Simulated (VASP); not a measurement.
# Li4Zr3O (P-3m1) in VASP: single point with PBE

Aim: the single point of Li4Zr3O with PBE.

All numbers are computed with VASP 6.6.1; they aren't measurements. Logs are shortened: lines on timing, memory, paths and dates and some standing lists are left out, and cuts for length are marked.

## (1) The cell of the first run

Symmetry: P-3m1, No. 164, trigonal system. The conventional cell has a = 3.120 Å, b = 3.120 Å, c = 17.432 Å, α = 90.00°, β = 90.00°, γ = 120.00°. Within 2.6 Å of Li (site symmetry 3m) lie 3 O at 1.93 Å and 3 Li at 2.26 Å. Li (site symmetry 3m) has 10 Li at 3.12 to 4.13 Å and 3 Zr at 3.14 Å and 3 O at 3.89 Å within 4.2 Å. Zr (site symmetry -3m) has 12 Zr at 3.12 to 3.24 Å within 4.1 Å. Zr (site symmetry 3m) has 9 Zr at 3.12 to 3.24 Å and 3 Li at 3.14 Å within 4.1 Å. O (site symmetry -3m) has 6 Li at 1.93 Å within 2.6 Å.

## (2) Single point, PBE

Input file INCAR:

```
SYSTEM = Li4Zr3O
ALGO = Normal
EDIFF = 1E-6
ENCUT = 750
GGA = PE
GGA_COMPAT = .FALSE.
ISIF = 2
ISMEAR = 0
LASPH = .TRUE.
LCHARG = .TRUE.
LELF = .TRUE.
LREAL = .FALSE.
LVHAR = .TRUE.
LWAVE = .FALSE.
NBANDS = 37
NELM = 120
PREC = Accurate
SIGMA = 0.2
```

Input file KPOINTS:

```
k-points
0
G
  6 6 1
  0 0 0
```

Input file POSCAR:

```
Li4Zr3O
1.0
    3.1200351701      0.0000000000      0.0000000000
   -1.5600175851      2.7020297180      0.0000000000
    0.0000000000      0.0000000000     17.4320023201
Li Zr O
4 3 1
Direct
    0.6666666667      0.3333333333      0.5390769572
    0.3333333333      0.6666666667      0.4609230428
    0.6666666667      0.3333333333      0.3022301174
    0.3333333333      0.6666666667      0.6977698826
    0.0000000000      0.0000000000      0.0000000000
    0.6666666667      0.3333333333      0.8454861409
    0.3333333333      0.6666666667      0.1545138591
    0.0000000000      0.0000000000      0.5000000000
```

Potentials or basis: VASP PAW PBE potentials, release 64 (Li_sv, Zr_sv, O).

On the command line:

```
$ cat potpaw_PBE.64/Li_sv/POTCAR potpaw_PBE.64/Zr_sv/POTCAR potpaw_PBE.64/O/POTCAR > POTCAR
$ mpirun -np 1 vasp_std > vasp.out
```

OUTCAR:

```text
SYSTEM = Li4Zr3O
   EDIFF = 1E-6
   ENCUT = 750
   GGA = PE
   ISIF = 2
   ISMEAR = 0
   LASPH = .TRUE.
   LREAL = .FALSE.
   NELM = 120
   PREC = Accurate

 ion  position               nearest neighbor table
   1  0.667  0.333  0.539-   8 1.93   8 1.93   8 1.93   2 2.26   2 2.26   2 2.26
   2  0.333  0.667  0.461-   8 1.93   8 1.93   8 1.93   1 2.26   1 2.26   1 2.26
   3  0.667  0.333  0.302-   7 3.14   7 3.14   7 3.14
   4  0.333  0.667  0.698-   6 3.14   6 3.14   6 3.14
   5  0.000  0.000  0.000-   6 3.24   7 3.24   6 3.24   7 3.24   6 3.24   7 3.24
   6  0.667  0.333  0.845-   4 3.14   4 3.14   4 3.14   5 3.24   5 3.24   5 3.24
   7  0.333  0.667  0.155-   3 3.14   3 3.14   3 3.14   5 3.24   5 3.24   5 3.24
   8  0.000  0.000  0.500-   1 1.93   2 1.93   1 1.93   2 1.93   1 1.93   2 1.93

  LATTYP: Found a hexagonal cell.
 ALAT       =     3.1200351701
 C/A-ratio  =     5.5871172502

  Lattice vectors:

 A1 = (   3.1200351701,   0.0000000000,   0.0000000000)
 A2 = (  -1.5600175851,   2.7020297180,   0.0000000000)
 A3 = (   0.0000000000,   0.0000000000,  17.4320023201)

Analysis of symmetry for initial positions (statically):
=====================================================================
 Subroutine PRICEL returns:
 Original cell was already a primitive cell.

 Routine SETGRP: Setting up the symmetry group for a
 hexagonal supercell.

 Subroutine GETGRP returns: Found 12 space group operations
 (whereof 12 operations were pure point group operations)
 out of a pool of 24 trial point group operations.

The static configuration has the point symmetry D_3d.

Analysis of symmetry for dynamics (positions and initial velocities):
=====================================================================
 Subroutine PRICEL returns:
 Original cell was already a primitive cell.

 Routine SETGRP: Setting up the symmetry group for a
 hexagonal supercell.

 Subroutine GETGRP returns: Found 12 space group operations
 (whereof 12 operations were pure point group operations)
 out of a pool of 24 trial point group operations.

The dynamic configuration has the point symmetry D_3d.

 Subroutine INISYM returns: Found 12 space group operations
 (whereof 12 operations are pure point group operations),
 and found     1 'primitive' translations

----------------------------------------------------------------------------------------

                                     Primitive cell

  volume of cell :     146.9592

  direct lattice vectors                    reciprocal lattice vectors
     3.120035170  0.000000000  0.000000000     0.320509208  0.185046077  0.000000000
    -1.560017585  2.702029718  0.000000000     0.000000000  0.370092155  0.000000000
     0.000000000  0.000000000 17.432002320     0.000000000  0.000000000  0.057365756

  length of vectors
     3.120035170  3.120035170 17.432002320     0.370092155  0.370092155  0.057365756

  position of ions in fractional coordinates (direct lattice)
     0.666666667  0.333333333  0.539076957
     0.333333333  0.666666667  0.460923043
     0.666666667  0.333333333  0.302230117
     0.333333333  0.666666667  0.697769883
     0.000000000  0.000000000  0.000000000
     0.666666667  0.333333333  0.845486141
     0.333333333  0.666666667  0.154513859
     0.000000000  0.000000000  0.500000000

  ion indices of the primitive-cell ions
   primitive index   ion index
                 1           1
                 2           2
                 3           3
                 4           4
                 5           5
                 6           6
                 7           7
                 8           8

----------------------------------------------------------------------------------------

 KPOINTS: k-points

Automatic generation of k-mesh.
 Grid dimensions read from file:
 generate k-points for:    6    6    1

 Generating k-lattice:

  Cartesian coordinates                     Fractional coordinates (reciprocal lattice)
     0.053418201  0.030841013  0.000000000     0.166666667  0.000000000  0.000000000
     0.000000000  0.061682026  0.000000000     0.000000000  0.166666667  0.000000000
     0.000000000  0.000000000  0.057365756     0.000000000  0.000000000  1.000000000

  Length of vectors
     0.061682026  0.061682026  0.057365756

  Shift w.r.t. Gamma in fractional coordinates (k-lattice)
     0.000000000  0.000000000  0.000000000

 Subroutine IBZKPT returns following result:
 ===========================================

 Found      7 irreducible k-points:

 Following reciprocal coordinates:
            Coordinates               Weight
  0.000000  0.000000  0.000000      1.000000
  0.166667  0.000000  0.000000      6.000000
  0.333333  0.000000  0.000000      6.000000
  0.500000  0.000000  0.000000      3.000000
  0.166667  0.166667  0.000000      6.000000
  0.333333  0.166667  0.000000     12.000000
  0.333333  0.333333  0.000000      2.000000
   k-points           NKPTS =      7   k-points in BZ     NKDIM =      7   number of bands    NBANDS=     37
   number of dos      NEDOS =    301   number of ions     NIONS =      8
   total plane-waves  NPLWV = 125440
   dimension x,y,z NGX =    28 NGY =   28 NGZ =  160
   dimension x,y,z NGXF=    56 NGYF=   56 NGZF=  320
   ions per type =               4   3   1
   NGX,Y,Z   is equivalent  to a cutoff of  14.92, 14.92, 15.26 a.u.
   NGXF,Y,Z  is equivalent  to a cutoff of  29.84, 29.84, 30.52 a.u.
 SYSTEM =  Li4Zr3O
   PREC   = accura    normal or accurate (medium, high low for compatibility)
   ISTART =      0    job   : 0-new  1-cont  2-samecut
   ICHARG =      2    charge: 1-file 2-atom 10-const
   ISPIN  =      1    spin polarized calculation?
   LNONCOLLINEAR =      F non collinear calculations
   LSORBIT =      F    spin-orbit coupling
   LASPH  =      T    aspherical Exc in radial PAW
   ENCUT  =  750.0 eV  55.12 Ry    7.42 a.u.   6.97  6.97 38.93*2*pi/ulx,y,z
   NELM   =    120;   NELMIN=  2; NELMDL= -5     # of ELM steps
   EDIFF  = 0.1E-05   stopping-criterion for ELM
   LREAL  =      F    real-space projection
   EDIFFG = 0.1E-04   stopping-criterion for IOM
   NSW    =      0    number of steps for IOM
   IBRION =     -1    ionic relax: 0-MD 1-quasi-New 2-CG
   NFREE  =      0    steps in history (QN), initial steepest desc. (CG)
   ISIF   =      2    stress and relaxation
   ISYM   =      2    0-nonsym 1-usesym 2-fastsym
   POTIM  = 0.5000    time-step for ionic-motion
   TEBEG  =    0.0;   TEEND  =   0.0 temperature during run
   PSTRESS=    0.0 pullay stress
   NELECT =      54.0000    total number of electrons
   NUPDOWN=      -1.0000    fix difference up-down
   EMIN   =  10.00;   EMAX   =-10.00  energy-range for DOS
   EFERMI =   0.00;   METHOD = LEGACY
   ISMEAR =     0;   SIGMA  =   0.20  broadening in eV -4-tet -1-fermi 0-gaus
   EFERMI_NEDOS =   21; number of points for ismear=-14 and -15
   IALGO  =     38    algorithm
   IMIX   =      4    mixing-type and parameters
     AMIX     =   0.40;   BMIX     =  1.00
     AMIX_MAG =   1.60;   BMIX_MAG =  1.00
  volume/ion in A,a.u.               =      18.37       123.97
  Fermi-wavevector in a.u.,A,eV,Ry     =   1.172575  2.215845 18.707072  1.374931
  Thomas-Fermi vector in A             =   2.309001
   LORBIT       =      0    0 simple, 1 ext, 2 COOP (PROOUT), +10 PAW based schemes
   GGA     = PE    functional components
   LHFCALC =     F    Hartree Fock is set to
   AEXX    =    0.0000 exact exchange contribution
   IVDW    =     0    specifies the selected vdW correction
   LEPSILON=     F    determine dielectric tensor
   LRPA    =     F    only Hartree local field effects (RPA)
 non-spin polarized calculation
 Gauss-broadening in eV      SIGMA  =   0.20
  energy-cutoff  :      750.00
  volume of cell :      146.96
 maximum number of plane-waves:      6880
 NGX is ok and might be reduce to    28

 number of electron      54.0000006 magnetization

 Free energy of the ion-electron system (eV)
  ---------------------------------------------------
  ext. energy  EPLUGINS =         0.00000000
  ---------------------------------------------------
  free energy    TOTEN  =       -42.41674909 eV

  energy without entropy =      -42.29626236  energy(sigma->0) =      -42.35650572

 E-fermi :   4.7674     XC(G=0):  -9.1948

 val. band max:        4.6949618977   @ k =   0.3333   0.3333   0.0000
 cond. band min:       4.7675449535   @ k =   0.3333   0.1667   0.0000
 fundamental gap:      0.0725830558
 Fermi energy:         4.7673763598

 k-point     1 :       0.0000    0.0000    0.0000
  band No.  band energies     occupation
      1     -43.9989      2.00000
      2     -43.9708      2.00000
      3     -43.9039      2.00000
      4     -41.8511      2.00000
      5     -41.8511      2.00000
      6     -39.8481      2.00000
[... 29 lines left out ...]
     36       8.1732      0.00000
     37       8.1732      0.00000

 k-point     2 :       0.1667    0.0000    0.0000
  band No.  band energies     occupation
      1     -43.9628      2.00000
      2     -43.9393      2.00000
      3     -43.8768      2.00000
      4     -41.8487      2.00000
      5     -41.8487      2.00000
      6     -39.8321      2.00000
[... 29 lines left out ...]
     36       7.3353      0.00000
     37       7.6978      0.00000

 k-point     3 :       0.3333    0.0000    0.0000
  band No.  band energies     occupation
      1     -43.8878      2.00000
      2     -43.8756      2.00000
      3     -43.8242      2.00000
      4     -41.8439      2.00000
      5     -41.8439      2.00000
      6     -39.7933      2.00000
[... 29 lines left out ...]
     36       8.5850      0.00000
     37       8.7148      0.00000

 k-point     4 :       0.5000    0.0000    0.0000
  band No.  band energies     occupation
      1     -43.8479      2.00000
      2     -43.8434      2.00000
      3     -43.7995      2.00000
      4     -41.8415      2.00000
      5     -41.8415      2.00000
      6     -39.7644      2.00000
[... 29 lines left out ...]
     36       8.6684      0.00000
     37       9.0299      0.00000

 k-point     5 :       0.1667    0.1667    0.0000
  band No.  band energies     occupation
      1     -43.9071      2.00000
      2     -43.8916      2.00000
      3     -43.8370      2.00000
      4     -41.8451      2.00000
      5     -41.8451      2.00000
      6     -39.8044      2.00000
[... 29 lines left out ...]
     36       7.9934      0.00000
     37       8.4625      0.00000

 k-point     6 :       0.3333    0.1667    0.0000
  band No.  band energies     occupation
      1     -43.8481      2.00000
      2     -43.8435      2.00000
      3     -43.7993      2.00000
      4     -41.8415      2.00000
      5     -41.8415      2.00000
      6     -39.7649      2.00000
[... 29 lines left out ...]
     36       8.2919      0.00000
     37       8.7327      0.00000

 k-point     7 :       0.3333    0.3333    0.0000
  band No.  band energies     occupation
      1     -43.8273      2.00000
      2     -43.8273      2.00000
      3     -43.7878      2.00000
      4     -41.8403      2.00000
      5     -41.8403      2.00000
      6     -39.7302      2.00000
[... 29 lines left out ...]
     36       8.2877      0.00000
     37       9.0941      0.00000

------------------------ aborting loop because EDIFF is reached ----------------------------------------

  FORCE on cell =-STRESS in cart. coord.  units (eV):
  Direction    XX          YY          ZZ          XY          YZ          ZX
  --------------------------------------------------------------------------------------
  -------------------------------------------------------------------------------------
  Total       -0.0100530     -0.0100530      0.0846178      0.0000000      0.0000000     -0.0000000
  in kB       -0.1095996     -0.1095996      0.9225197      0.0000000      0.0000000     -0.0000000
  external PRESSURE =       0.2344402 kB  Pullay stress =       0.0000000 kB

 VOLUME and BASIS-vectors are now :
 -----------------------------------------------------------------------------
  energy-cutoff  :      750.00
  volume of cell :      146.96
      direct lattice vectors                 reciprocal lattice vectors
     3.120035170  0.000000000  0.000000000     0.320509208  0.185046077  0.000000000
    -1.560017585  2.702029718  0.000000000     0.000000000  0.370092155  0.000000000
     0.000000000  0.000000000 17.432002320     0.000000000  0.000000000  0.057365756

 POSITION                                       TOTAL-FORCE (eV/Angst)
 -----------------------------------------------------------------------------------
      1.56002      0.90068      9.39719         0.000000      0.000000      0.021290
     -0.00000      1.80135      8.03481         0.000000     -0.000000     -0.021290
      1.56002      0.90068      5.26848        -0.000000      0.000000     -0.033066
     -0.00000      1.80135     12.16353         0.000000     -0.000000      0.033066
      0.00000      0.00000      0.00000         0.000000     -0.000000      0.000000
      1.56002      0.90068     14.73852        -0.000000     -0.000000     -0.045058
     -0.00000      1.80135      2.69349        -0.000000     -0.000000      0.045058
      0.00000      0.00000      8.71600         0.000000     -0.000000      0.000000
 -----------------------------------------------------------------------------------
    total drift:                                0.000000      0.000000      0.000000

  FREE ENERGIE OF THE ION-ELECTRON SYSTEM (eV)
  ---------------------------------------------------
  free  energy   TOTEN  =       -42.4167490863 eV

  energy  without entropy=      -42.2962623624  energy(sigma->0) =      -42.35650572
```

It took 94 s on 1 thread of Intel Xeon (Emerald Rapids), shared host; peak memory 0.37 GiB.

Results:

- Free energy: -42.4167 eV
- Pressure: 0.0 GPa
- Largest force: 0.045 eV/Å
- Band gap on the k mesh: zero (bands 27 and 28 overlap by 0.59 eV)

Forces on the atoms (eV/Å):
```
Li   0.000  0.000  0.021
Li   0.000  0.000 -0.021
Li   0.000  0.000 -0.033
Li   0.000  0.000  0.033
Zr   0.000  0.000  0.000
Zr   0.000  0.000 -0.045
Zr   0.000  0.000  0.045
O    0.000  0.000  0.000
```

Caveat: the k points lie up to 0.39 Å⁻¹ apart, too coarse for converged energies and pressures of a metal.

The gap in the log of VASP goes by the Fermi energy; the results here count the filled bands.